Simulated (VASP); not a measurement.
Wanted: the native input for a VASP 6.6.1 run.

- Task: single point
- Functional: PBE
- Potentials or basis: VASP PAW PBE potentials, release 64 (H, W_sv, Cl)
- Cutoff: 500 eV
- k mesh: 3 × 3 × 3
- Occupations: gaussian, width 0.2 eV
- Spin: no spin polarisation
- Dipole correction: no
- Further INCAR settings: ALGO = Normal; EDIFF = 1e-06; NBANDS = 32

The structure of H3WCl4 lies in POSCAR:

```
H3WCl4
1.0
    4.9405307791      0.0000000000      0.0000000000
    0.0000000000      4.9405307791      0.0000000000
    0.0000000000      0.0000000000      4.9405307791
H W Cl
3 1 4
Direct
    0.0000000000      0.5000000000      0.0000000000
    0.5000000000      0.0000000000      0.0000000000
    0.0000000000      0.0000000000      0.5000000000
    0.0000000000      0.0000000000      0.0000000000
    0.2785946693      0.7214053307      0.7214053307
    0.7214053307      0.7214053307      0.2785946693
    0.7214053307      0.2785946693      0.7214053307
    0.2785946693      0.2785946693      0.2785946693
```

The input as run:

INCAR

```
PREC = Accurate
ENCUT = 500
EDIFF = 1E-6
ISMEAR = 0
SIGMA = 0.2
LREAL = False
LASPH = True
NELM = 120
ALGO = Normal
ISIF = 2
LWAVE = False
LCHARG = False
GGA = PE
NBANDS = 32
GGA_COMPAT = False
```

KPOINTS

```
regular mesh
0
Gamma
  3 3 3
```

Potentials or basis: VASP PAW PBE potentials, release 64 (H, W_sv, Cl).

Run with:

```sh
$ cat potpaw_PBE.64/H/POTCAR potpaw_PBE.64/W_sv/POTCAR potpaw_PBE.64/Cl/POTCAR > POTCAR
$ mpirun -np 1 vasp_std > vasp.out
```

Results of the run:

The pressure is 0.2 GPa and the largest force is 0.101 eV/Å. The band gap on the k mesh is zero (an odd number of electrons rules out a gap without spin polarisation).

Caveat: the k points lie up to 0.42 Å⁻¹ apart, too coarse for converged energies and pressures of a metal; spin-orbit coupling is left out, which moves the levels of the heavy elements; an odd number of electrons without spin polarisation forces a metal; a magnetic or distorted state may lie lower.

Wall time 32 s on 1 thread of Intel(R) Xeon(R) Processor (Emerald Rapids) (shared host), peak memory 0.2 GiB.
